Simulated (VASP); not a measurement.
# CrGe3 (P6/mmm) in VASP: a series of runs

CrGe3 is run at these levels: PBE; tasks: single point.

All numbers are computed with VASP 6.6.1; they aren't measurements. Logs are shortened: lines on timing, memory, paths and dates and some standing lists are left out, and cuts for length are marked.

## (1) The cell of the first run

It takes space group P6/mmm (No. 191, hexagonal). The conventional cell has a = 5.463 Å, b = 5.463 Å, c = 2.816 Å, α = 90.00°, β = 90.00°, γ = 120.00°. Cr (site symmetry 6/mmm) has 6 Ge at 2.73 Å and 2 Cr at 2.82 Å within 3.6 Å. Within 3.6 Å of Ge (site symmetry mmm) lie 6 Ge at 2.73 to 2.82 Å and 2 Cr at 2.73 Å.

The cell was generated, and may not be a known phase.

## (2) Single point, PBE, collinear spin, ferromagnetic start

Contents of INCAR:

```
SYSTEM = CrGe3
PREC     = Accurate       ! precision mode
ENCUT    = 520            ! plane-wave cutoff, eV
EDIFF    = 1E-6           ! SCF threshold, eV
ISMEAR   = 0              ! smearing method
SIGMA    = 0.1            ! smearing width, eV
LREAL    = .False.        ! projectors in reciprocal space
LASPH    = .True.         ! aspherical terms in the spheres
NELM     = 150            ! most SCF steps
ALGO     = Normal         ! electronic algorithm
ISIF     = 2              ! what is computed and relaxed
LWAVE    = .False.        ! write WAVECAR
LCHARG   = .False.        ! write CHGCAR
ISPIN    = 2              ! spin polarisation
MAGMOM   = 3 0 0 0        ! initial moments
LORBIT   = 11             ! projections on sites
LMAXMIX  = 4              ! l up to which the mixer works
GGA      = PE             ! functional
NBANDS   = 39             ! bands
```

Contents of KPOINTS:

```
regular mesh
0
Gamma
  6 6 4
  0 0 0
```

Contents of POSCAR:

```
CrGe3
1.0
    5.4626704566      0.0000000000      0.0000000000
   -2.7313352283      4.7308113879      0.0000000000
    0.0000000000      0.0000000000      2.8161700280
Cr Ge
1 3
Direct
    0.0000000000      0.0000000000      0.5000000000
    0.5000000000      0.0000000000      0.5000000000
    0.0000000000      0.5000000000      0.5000000000
    0.5000000000      0.5000000000      0.5000000000
```

Potentials or basis: VASP PAW PBE potentials, release 64 (Cr_pv, Ge_d).

The run is started by

```sh
cat potpaw_PBE.64/Cr_pv/POTCAR potpaw_PBE.64/Ge_d/POTCAR > POTCAR
mpirun -np 1 vasp_std > vasp.out
```

OUTCAR:

```text
SYSTEM = CrGe3
   PREC = Accurate
   ENCUT = 520
   EDIFF = 1E-6
   ISMEAR = 0
   LREAL = .False.
   LASPH = .True.
   NELM = 150
   ISIF = 2
   ISPIN = 2
   LORBIT = 11
   GGA = PE

 ion  position               nearest neighbor table
   1  0.000  0.000  0.500-   3 2.73   4 2.73   3 2.73   4 2.73   2 2.73   2 2.73
   2  0.500  0.000  0.500-   3 2.73   4 2.73   4 2.73   3 2.73   1 2.73   1 2.73
   3  0.000  0.500  0.500-   1 2.73   2 2.73   1 2.73   2 2.73   4 2.73   4 2.73
   4  0.500  0.500  0.500-   1 2.73   2 2.73   2 2.73   1 2.73   3 2.73   3 2.73

  LATTYP: Found a hexagonal cell.
 ALAT       =     5.4626704566
 C/A-ratio  =     0.5155299135

  Lattice vectors:

 A1 = (   5.4626704566,   0.0000000000,   0.0000000000)
 A2 = (  -2.7313352283,   4.7308113879,   0.0000000000)
 A3 = (   0.0000000000,   0.0000000000,   2.8161700280)

Analysis of symmetry for initial positions (statically):
=====================================================================
 Subroutine PRICEL returns:
 Original cell was already a primitive cell.

 Routine SETGRP: Setting up the symmetry group for a
 hexagonal supercell.

 Subroutine GETGRP returns: Found 24 space group operations
 (whereof 24 operations were pure point group operations)
 out of a pool of 24 trial point group operations.

The static configuration has the point symmetry D_6h.

Analysis of symmetry for dynamics (positions and initial velocities):
=====================================================================
 Subroutine PRICEL returns:
 Original cell was already a primitive cell.

 Routine SETGRP: Setting up the symmetry group for a
 hexagonal supercell.

 Subroutine GETGRP returns: Found 24 space group operations
 (whereof 24 operations were pure point group operations)
 out of a pool of 24 trial point group operations.

The dynamic configuration has the point symmetry D_6h.

Analysis of structural, dynamic, and magnetic symmetry:
=====================================================================
 Subroutine PRICEL returns:
 Original cell was already a primitive cell.

 Routine SETGRP: Setting up the symmetry group for a
 hexagonal supercell.

 Subroutine GETGRP returns: Found 24 space group operations
 (whereof 24 operations were pure point group operations)
 out of a pool of 24 trial point group operations.

The overall configuration has the point symmetry D_6h.

 Subroutine INISYM returns: Found 24 space group operations
 (whereof 24 operations are pure point group operations),
 and found     1 'primitive' translations

----------------------------------------------------------------------------------------

                                     Primitive cell

  volume of cell :      72.7779

  direct lattice vectors                    reciprocal lattice vectors
     5.462670457  0.000000000  0.000000000     0.183060649  0.105690115  0.000000000
    -2.731335228  4.730811388  0.000000000     0.000000000  0.211380230  0.000000000
     0.000000000  0.000000000  2.816170028     0.000000000  0.000000000  0.355092196

  length of vectors
     5.462670457  5.462670457  2.816170028     0.211380230  0.211380230  0.355092196

  position of ions in fractional coordinates (direct lattice)
     0.000000000  0.000000000  0.500000000
     0.500000000  0.000000000  0.500000000
     1.000000000  0.500000000  0.500000000
     0.500000000  0.500000000  0.500000000

  ion indices of the primitive-cell ions
   primitive index   ion index
                 1           1
                 2           2
                 3           3
                 4           4

----------------------------------------------------------------------------------------

 KPOINTS: regular mesh

Automatic generation of k-mesh.
 Grid dimensions read from file:
 generate k-points for:    6    6    4

 Generating k-lattice:

  Cartesian coordinates                     Fractional coordinates (reciprocal lattice)
     0.030510108  0.017615019  0.000000000     0.166666667 -0.000000000  0.000000000
     0.000000000  0.035230038  0.000000000     0.000000000  0.166666667  0.000000000
     0.000000000  0.000000000  0.088773049     0.000000000  0.000000000  0.250000000

  Length of vectors
     0.035230038  0.035230038  0.088773049

  Shift w.r.t. Gamma in fractional coordinates (k-lattice)
     0.000000000  0.000000000  0.000000000

 Subroutine IBZKPT returns following result:
 ===========================================

 Found     21 irreducible k-points:

 Following reciprocal coordinates:
            Coordinates               Weight
  0.000000  0.000000  0.000000      1.000000
  0.166667 -0.000000  0.000000      6.000000
  0.333333 -0.000000  0.000000      6.000000
  0.500000 -0.000000  0.000000      3.000000
  0.166667  0.166667  0.000000      6.000000
  0.333333  0.166667  0.000000     12.000000
[... 13 lines left out ...]
  0.333333  0.166667  0.500000     12.000000
  0.333333  0.333333  0.500000      2.000000
   k-points           NKPTS =     21   k-points in BZ     NKDIM =     21   number of bands    NBANDS=     39
   number of dos      NEDOS =    301   number of ions     NIONS =      4
   total plane-waves  NPLWV =  42336
   dimension x,y,z NGX =    42 NGY =   42 NGZ =   24
   dimension x,y,z NGXF=    84 NGYF=   84 NGZF=   48
   ions per type =               1   3
   NGX,Y,Z   is equivalent  to a cutoff of  12.78, 12.78, 14.17 a.u.
   NGXF,Y,Z  is equivalent  to a cutoff of  25.56, 25.56, 28.34 a.u.
 SYSTEM =  CrGe3
   PREC   = accura    normal or accurate (medium, high low for compatibility)
   ISTART =      0    job   : 0-new  1-cont  2-samecut
   ICHARG =      2    charge: 1-file 2-atom 10-const
   ISPIN  =      2    spin polarized calculation?
   LNONCOLLINEAR =      F non collinear calculations
   LSORBIT =      F    spin-orbit coupling
   LASPH  =      T    aspherical Exc in radial PAW
   ENCUT  =  520.0 eV  38.22 Ry    6.18 a.u.  10.16 10.16  5.24*2*pi/ulx,y,z
   NELM   =    150;   NELMIN=  2; NELMDL= -5     # of ELM steps
   EDIFF  = 0.1E-05   stopping-criterion for ELM
   LREAL  =      F    real-space projection
   EDIFFG = 0.1E-04   stopping-criterion for IOM
   NSW    =      0    number of steps for IOM
   IBRION =     -1    ionic relax: 0-MD 1-quasi-New 2-CG
   NFREE  =      0    steps in history (QN), initial steepest desc. (CG)
   ISIF   =      2    stress and relaxation
   ISYM   =      2    0-nonsym 1-usesym 2-fastsym
   POTIM  = 0.5000    time-step for ionic-motion
   TEBEG  =    0.0;   TEEND  =   0.0 temperature during run
   PSTRESS=    0.0 pullay stress
   NELECT =      54.0000    total number of electrons
   NUPDOWN=      -1.0000    fix difference up-down
   EMIN   =  10.00;   EMAX   =-10.00  energy-range for DOS
   EFERMI =   0.00;   METHOD = LEGACY
   ISMEAR =     0;   SIGMA  =   0.10  broadening in eV -4-tet -1-fermi 0-gaus
   EFERMI_NEDOS =   21; number of points for ismear=-14 and -15
   IALGO  =     38    algorithm
   IMIX   =      4    mixing-type and parameters
     AMIX     =   0.40;   BMIX     =  1.00
     AMIX_MAG =   1.60;   BMIX_MAG =  1.00
  volume/ion in A,a.u.               =      18.19       122.78
  Fermi-wavevector in a.u.,A,eV,Ry     =   1.482084  2.800733 29.886203  2.196574
  Thomas-Fermi vector in A             =   2.595914
   LORBIT       =     11    0 simple, 1 ext, 2 COOP (PROOUT), +10 PAW based schemes
   GGA     = PE    functional components
   LHFCALC =     F    Hartree Fock is set to
   AEXX    =    0.0000 exact exchange contribution
   IVDW    =     0    specifies the selected vdW correction
   LEPSILON=     F    determine dielectric tensor
   LRPA    =     F    only Hartree local field effects (RPA)
 spin polarized calculation
 Gauss-broadening in eV      SIGMA  =   0.10
  energy-cutoff  :      520.00
  volume of cell :       72.78
 maximum number of plane-waves:      1973
 NGX is ok and might be reduce to    42

 number of electron      53.9999971 magnetization       3.1462342

 Free energy of the ion-electron system (eV)
  ---------------------------------------------------
  ext. energy  EPLUGINS =         0.00000000
  ---------------------------------------------------
  free energy    TOTEN  =       -21.20658308 eV

  energy without entropy =      -21.19698337  energy(sigma->0) =      -21.20178323

 E-fermi :   6.9058     XC(G=0): -11.2870

 val. band max:        6.8868819272   @ k =   0.1667   0.1667   0.0000
 cond. band min:       6.9110478511   @ k =   0.5000  -0.0000   0.0000
 fundamental gap:      0.0241659239
 Fermi energy:         6.9057547849

 spin component 1

 k-point     1 :       0.0000    0.0000    0.0000
  band No.  band energies     occupation
      1     -36.9975      1.00000
      2     -36.9975      1.00000
      3     -36.9021      1.00000
      4     -17.9583      1.00000
      5     -17.8831      1.00000
      6     -17.8831      1.00000
[... 31 lines left out ...]
     38      16.2569      0.00000
     39      17.8348      0.00000

 k-point     2 :       0.1667   -0.0000    0.0000
  band No.  band energies     occupation
      1     -36.9976      1.00000
      2     -36.9975      1.00000
      3     -36.9021      1.00000
      4     -17.9492      1.00000
      5     -17.8808      1.00000
      6     -17.8726      1.00000
[... 787 lines left out ...]
     38      14.5657      0.00000
     39      15.2190      0.00000

 k-point    21 :       0.3333    0.3333    0.5000
  band No.  band energies     occupation
      1     -37.0748      1.00000
      2     -36.9804      1.00000
      3     -36.9804      1.00000
      4     -17.8314      1.00000
      5     -17.8314      1.00000
      6     -17.8109      1.00000
[... 31 lines left out ...]
     38      13.2007      0.00000
     39      13.2450      0.00000
 Fermi energy:         6.9057547849

 spin component 2

 k-point     1 :       0.0000    0.0000    0.0000
  band No.  band energies     occupation
      1     -33.9594      1.00000
      2     -33.9594      1.00000
      3     -33.7815      1.00000
      4     -17.9631      1.00000
      5     -17.8948      1.00000
      6     -17.8948      1.00000
[... 31 lines left out ...]
     38      17.4761      0.00000
     39      17.9628      0.00000

 k-point     2 :       0.1667   -0.0000    0.0000
  band No.  band energies     occupation
      1     -33.9596      1.00000
      2     -33.9595      1.00000
      3     -33.7815      1.00000
      4     -17.9539      1.00000
      5     -17.8921      1.00000
      6     -17.8835      1.00000
[... 787 lines left out ...]
     38      15.3502      0.00000
     39      15.5076      0.00000

 k-point    21 :       0.3333    0.3333    0.5000
  band No.  band energies     occupation
      1     -33.9710      1.00000
      2     -33.9410      1.00000
      3     -33.9410      1.00000
      4     -17.8357      1.00000
      5     -17.8357      1.00000
      6     -17.8272      1.00000
[... 31 lines left out ...]
     38      13.3730      0.00000
     39      17.3090      0.00000

------------------------ aborting loop because EDIFF is reached ----------------------------------------

  FORCE on cell =-STRESS in cart. coord.  units (eV):
  Direction    XX          YY          ZZ          XY          YZ          ZX
  --------------------------------------------------------------------------------------
  -------------------------------------------------------------------------------------
  Total        0.0354223      0.0354223      0.0068100      0.0000000      0.0000000      0.0000000
  in kB        0.7798072      0.7798072      0.1499201      0.0000000      0.0000000      0.0000000
  external PRESSURE =       0.5698448 kB  Pullay stress =       0.0000000 kB

 VOLUME and BASIS-vectors are now :
 -----------------------------------------------------------------------------
  energy-cutoff  :      520.00
  volume of cell :       72.78
      direct lattice vectors                 reciprocal lattice vectors
     5.462670457  0.000000000  0.000000000     0.183060649  0.105690115  0.000000000
    -2.731335228  4.730811388  0.000000000     0.000000000  0.211380230  0.000000000
     0.000000000  0.000000000  2.816170028     0.000000000  0.000000000  0.355092196

 POSITION                                       TOTAL-FORCE (eV/Angst)
 -----------------------------------------------------------------------------------
      0.00000      0.00000      1.40809         0.000000      0.000000      0.000000
      2.73134      0.00000      1.40809         0.000000      0.000000      0.000000
     -1.36567      2.36541      1.40809         0.000000      0.000000      0.000000
      1.36567      2.36541      1.40809        -0.000000      0.000000      0.000000
 -----------------------------------------------------------------------------------
    total drift:                                0.000000     -0.000000      0.000000

  FREE ENERGIE OF THE ION-ELECTRON SYSTEM (eV)
  ---------------------------------------------------
  free  energy   TOTEN  =       -21.2065830805 eV

  energy  without entropy=      -21.1969833701  energy(sigma->0) =      -21.20178323

 total charge

# of ion       s       p       d       tot
------------------------------------------
    1        0.276   6.150   4.180  10.606
    2        1.202   1.057  10.028  12.287
    3        1.202   1.057  10.028  12.287
    4        1.202   1.057  10.028  12.287
--------------------------------------------------
tot          3.881   9.320  34.265  47.467

 magnetization (x)

# of ion       s       p       d       tot
------------------------------------------
    1        0.044   0.030   3.019   3.093
    2       -0.000  -0.052   0.002  -0.051
    3       -0.000  -0.052   0.002  -0.051
    4       -0.000  -0.052   0.002  -0.051
--------------------------------------------------
tot          0.043  -0.127   3.024   2.940
```

Run time: 73 s. Hardware: 1 thread of Intel Xeon 6975P-C (Granite Rapids), shared host; peak memory 0.27 GiB.

What came out:

```
Free energy                                           : -21.2066 eV
Pressure                                              : 0.1 GPa
Net moment                                            : 3.15 μB per cell
Site moments                                          : Cr +3.09; Ge -0.05 μB
Valence electrons inside the program's atomic spheres : Cr 10.61; Ge 12.29
```

Levels at points of the mesh, in eV from the Fermi level:
Spin up:
```tsv
k point	band 25	band 26	band 27	band 28	band 29	band 30	band 31	band 32	band 33	band 34
(0.00, 0.00, 0.00)	-2.68	-0.63	-0.63	-0.50	-0.50	-0.10	5.18	5.47	6.34	7.06
(0.50, 0.00, 0.00)	-1.10	-0.65	-0.55	-0.51	0.15	0.32	2.31	5.06	5.83	6.34
(0.00, 0.00, 0.50)	-2.24	-1.52	-1.52	-1.36	-1.36	0.02	0.02	0.17	3.18	3.28
(0.50, 0.00, 0.50)	-2.88	-1.88	-1.19	-0.51	-0.46	1.09	1.33	2.49	3.02	3.75
```
Spin down:
| k point | band 22 | band 23 | band 24 | band 25 | band 26 | band 27 | band 28 | band 29 |
| --- | --- | --- | --- | --- | --- | --- | --- | --- |
| (0.00, 0.00, 0.00) | -5.91 | -4.17 | -4.17 | -0.88 | 1.31 | 1.81 | 1.81 | 2.77 |
| (0.50, 0.00, 0.00) | -5.46 | -1.78 | -0.58 | -0.54 | 0.01 | 0.29 | 1.79 | 2.61 |
| (0.00, 0.00, 0.50) | -4.48 | -3.47 | -1.47 | -1.47 | -1.42 | -1.42 | 0.20 | 0.20 |
| (0.50, 0.00, 0.50) | -4.78 | -3.65 | -2.91 | -2.07 | -0.23 | 1.40 | 1.55 | 1.63 |

Caveat: the k points lie up to 0.56 Å⁻¹ apart.

(Part 1 of 2 ends here.)
